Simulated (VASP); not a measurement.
A run of VASP 6.6.1 is set up as follows.

The input INCAR:

```
PREC = Accurate
ENCUT = 450
EDIFF = 1E-7
ISMEAR = -1
SIGMA = 0.05
LREAL = False
LASPH = True
NELM = 120
ALGO = Normal
ISIF = 2
LWAVE = False
LCHARG = False
LDIPOL = True
IDIPOL = 3
DIPOL = 0.5 0.5 0.500
GGA = PE
IBRION = 2
NSW = 60
EDIFFG = -0.01
GGA_COMPAT = False
NELMIN = 4
NELMDL = -8
```

Contents of KPOINTS:

```
Automatic mesh
0
Gamma
  9 9 1
```

Contents of POSCAR:

```
V
1.0
    4.2385384045      0.0000000000      0.0000000000
   -2.1192692022      3.6706819332      0.0000000000
    0.0000000000      0.0000000000     19.4608000000
V
5
Direct
    0.8333333330      0.1666666670      0.4110840224
    0.1666666670      0.8333333330      0.4555420111
    0.5000000000      0.5000000000      0.5000000000
    0.8333333330      0.1666666670      0.5444579889
    0.1666666670      0.8333333330      0.5889159776
```

Potentials or basis: VASP PAW PBE potentials, release 64 (V_sv).

The run is started by

```bash
$ cat potpaw_PBE.64/V_sv/POTCAR > POTCAR
$ mpirun -np 1 vasp_std > vasp.out
```

Q: What does it give for the band gap on the k mesh?

A: Zero (an odd number of electrons rules out a gap without spin polarisation).

Q: Predict the energy gained by relaxing.

A: 152.2 meV/atom.

The path:
```tsv
step	energy change (eV)	largest force (eV/Å)	pressure (GPa)
1	0.0000	1.6301	-4.28
2	-0.3724	1.3951	-3.19
3	-0.6771	1.1153	0.96
4	-0.7345	0.4426	-1.15
5	-0.7594	0.1315	-0.55
6	-0.7603	0.0582	-0.40
7	-0.7608	0.0227	-0.40
8	-0.7609	0.0065	-0.39
```

Run time: a run of the PBE relaxation behind this (5 atoms in its input) took 23 min on one MPI rank of Intel Xeon Platinum 8259CL (Skylake/Cascade Lake). The host was shared with other jobs.
